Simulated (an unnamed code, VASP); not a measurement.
**Two plane-wave programs on GaSb3**

```
Ga Sb
1.0
     0.00000    3.72004    3.43360
     3.72004    0.00000    3.43360
     3.72004    3.72004    0.00000
Ga Sb
1 3
Direct
  0.00000 0.00000 0.00000
  0.25000 0.25000 0.25000
  0.75000 0.75000 0.75000
  0.50000 0.50000 0.50000
```

Alike in both runs: task single point; functional LDA; k mesh 10 × 10 × 10; occupations gaussian, width 0.15 eV; no spin polarisation.

```csv
,VASP,unnamed code
version,VASP 6.6.1,unnamed code
potentials or method,"VASP PAW LDA potentials, release 64 (Ga_d, Sb), cutoff 520 eV","scalar-relativistic, plane waves, PAW"
valence electrons in the cell,28,58
```

|  | VASP | unnamed code | unnamed code less VASP |
| --- | --- | --- | --- |
| gap on the k mesh at the Fermi level (eV) | none | none | - |
| pressure (GPa) | 0.4 | 0.3 | -0.12 |
| traceless stress, the component that is largest in VASP (GPa) | 0.56 | 0.54 | -0.021 |

LDA's correlation is that of Perdew and Zunger in VASP and of Perdew and Wang (1992) in the unnamed code. A gap of «none» marks a metal or a gap that the smearing closes. VASP's potentials hold 28 valence electrons a cell and the unnamed code's 58, so a difference there can come from the potentials and not from the codes.

Spin-orbit coupling is off throughout.

Time and hardware:

|  | VASP | unnamed code |
| --- | --- | --- |
| wall time | not given | 19 s |
| run on | 1 core | 2 threads |
| processor | AMD EPYC 9R45 (Zen 5) | Arm Neoverse N1 |
| launch command | `mpirun -np 1 vasp_std > vasp.out` | `dft run input.yaml --threads 2 --pin off --max-ram 4096MiB --backend cpu --events-out ev --progress --plain --runs-dir out` |

Each time is that of a single run on a shared host, so it is rough. A run may also have computed things that aren't shown. The unnamed code was a development build. These times show the scale of the cost.
